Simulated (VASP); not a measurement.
# Lu (P6_3/mmc) in VASP: a series of runs, part 2 of 2

VASP 6.6.1. The steps go on from the part before.

### 4 Single point, r2SCAN

This run uses another cell than the first one, of 20.18 Å³/atom.

POSCAR

```
Lu
1.0
    3.0754368831      0.0000000000      0.0000000000
   -1.5377184415      2.6634064685      0.0000000000
    0.0000000000      0.0000000000      4.9283333599
Lu
2
Direct
    0.3333333333      0.6666666667      0.2500000000
    0.6666666667      0.3333333333      0.7500000000
```

INCAR.step1

```
  ALGO = Normal
  EDIFF = 1E-4
  ENCUT = 520
  GGA = PE
  ISMEAR = 1
  LASPH = T
  LCHARG = F
  LREAL = F
  LWAVE = T
  NBANDS = 32
  NELM = 80
  PREC = Accurate
  SIGMA = 0.05
```

INCAR.step2

```
  ALGO = Normal
  EDIFF = 1E-7
  ENCUT = 520
  ISIF = 2
  ISMEAR = 1
  ISTART = 1
  LASPH = T
  LCHARG = T
  LELF = T
  LMIXTAU = T
  LREAL = F
  LVHAR = T
  LWAVE = F
  METAGGA = R2SCAN
  NBANDS = 32
  NELM = 80
  PREC = Accurate
  SIGMA = 0.05
```

KPOINTS

```
k-points
0
Gamma
  7 7 4
```

Potentials or basis: VASP PAW PBE potentials, release 64 (Lu).

On the command line:

```console
$ cat potpaw_PBE.64/Lu/POTCAR > POTCAR
$ cp INCAR.step1 INCAR
$ mpirun -np 1 vasp_std > vasp.out
$ cp INCAR.step2 INCAR
$ mpirun -np 1 vasp_std > vasp.out
```

OUTCAR:

```text
EDIFF = 1E-7
   ENCUT = 520
   ISIF = 2
   ISMEAR = 1
   ISTART = 1
   LASPH = T
   LREAL = F
   METAGGA = R2SCAN
   NELM = 80
   PREC = Accurate

 ion  position               nearest neighbor table
   1  0.333  0.667  0.250-   2 3.04   2 3.04   2 3.04   2 3.04   2 3.04   2 3.04
   2  0.667  0.333  0.750-   1 3.04   1 3.04   1 3.04   1 3.04   1 3.04   1 3.04

  LATTYP: Found a hexagonal cell.
 ALAT       =     3.0754368831
 C/A-ratio  =     1.6024823618

[... 1028 lines left out ...]

------------------------ aborting loop because EDIFF is reached ----------------------------------------

  FORCE on cell =-STRESS in cart. coord.  units (eV):
  Direction    XX          YY          ZZ          XY          YZ          ZX
  --------------------------------------------------------------------------------------
  -------------------------------------------------------------------------------------
  Total        7.8056445      7.8056445      7.8183021      0.0000000      0.0000000     -0.0000000
  in kB      309.7954269    309.7954269    310.2977903      0.0000000      0.0000000     -0.0000000
  external PRESSURE =     309.9628814 kB  Pullay stress =       0.0000000 kB

 VOLUME and BASIS-vectors are now :
 -----------------------------------------------------------------------------
  energy-cutoff  :      520.00
  volume of cell :       40.37
      direct lattice vectors                 reciprocal lattice vectors
     3.075436883  0.000000000  0.000000000     0.325157055  0.187729513  0.000000000
    -1.537718442  2.663406468  0.000000000     0.000000000  0.375459027  0.000000000
     0.000000000  0.000000000  4.928333360     0.000000000  0.000000000  0.202908352

 POSITION                                       TOTAL-FORCE (eV/Angst)
 -----------------------------------------------------------------------------------
     -0.00000      1.77560      1.23208         0.000000     -0.000000     -0.000000
      1.53772      0.88780      3.69625        -0.000000      0.000000      0.000000
 -----------------------------------------------------------------------------------
    total drift:                               -0.000000      0.000000     -0.000000

  FREE ENERGIE OF THE ION-ELECTRON SYSTEM (eV)
  ---------------------------------------------------
  free  energy   TOTEN  =       -74.7213748029 eV

  energy  without entropy=      -74.7203259906  energy(sigma->0) =      -74.72102520
```

OSZICAR.step1:

```text
N       E                     dE             d eps       ncg     rms          rms(c)
DAV:   1     0.215074294746E+03    0.21507E+03   -0.18364E+04  2216   0.503E+03
DAV:   2     0.205601687440E+02   -0.19451E+03   -0.18539E+03  1680   0.544E+02
DAV:   3    -0.580141278712E+01   -0.26362E+02   -0.25767E+02  2208   0.118E+02
DAV:   4    -0.795296870468E+01   -0.21516E+01   -0.21384E+01  2328   0.261E+01
DAV:   5    -0.800543295270E+01   -0.52464E-01   -0.52411E-01  2216   0.425E+00    0.485E+00
DAV:   6    -0.768354309629E+01    0.32189E+00   -0.13382E+00  2480   0.242E+01    0.188E+00
DAV:   7    -0.767077708738E+01    0.12766E-01   -0.15339E-01  2280   0.309E+00    0.626E-01
DAV:   8    -0.767257260931E+01   -0.17955E-02   -0.30339E-02  2872   0.104E+00    0.280E-01
DAV:   9    -0.767468925039E+01   -0.21166E-02   -0.47543E-03  2088   0.627E-01    0.108E-01
DAV:  10    -0.767457289143E+01    0.11636E-03   -0.10393E-03  2352   0.441E-01    0.157E-02
DAV:  11    -0.767456545707E+01    0.74344E-05   -0.59019E-05  1144   0.798E-02
   1 F= -.76745655E+01 E0= -.76745584E+01  d E =-.211927E-04
```

It took 1.8 min on 1 thread of Intel Xeon Platinum 8259CL at 2.50GHz (Skylake/Cascade Lake), shared host; peak memory 0.19 GiB.

Results:

```yaml
Free_energy: -74.7214 eV
Pressure: 31.0 GPa
Band_gap_on_the_k_mesh: zero (bands 25 and 26 overlap by 2.58 eV)
```

Caveat: the cell stands under pressure; the PAW data sets were made with another functional, which shifts forces and pressure a little; spin-orbit coupling is left out, which moves the levels of the heavy elements.

### 5 The runs side by side

```csv
cell,gap on the mesh (eV),pressure (GPa)
"a = 3.270, b = 3.270, c = 5.040 Å, angles 90.0, 90.0, 120.0°, 2 atoms",none,15.5
"a = 3.493, b = 3.493, c = 5.447 Å, angles 90.0, 90.0, 120.0°, 2 atoms",none,0.4
"a = 3.075, b = 3.075, c = 4.928 Å, angles 90.0, 90.0, 120.0°, 2 atoms",none,31.0
```

Alike in all rows: task single point; level r2SCAN; potentials or basis VASP PAW PBE potentials, release 64 (Lu); no spin polarisation; k mesh 7 × 7 × 4; cutoff (eV) 520; smearing methfessel-paxton 0.05 eV.

Caveats: the PAW data sets were made with another functional, which shifts forces and pressure a little; spin-orbit coupling is left out, which moves the levels of the heavy elements; the cell stands under pressure (at least some runs).

Total energies depend on the potentials used, so only differences within one code and one set of settings carry meaning.
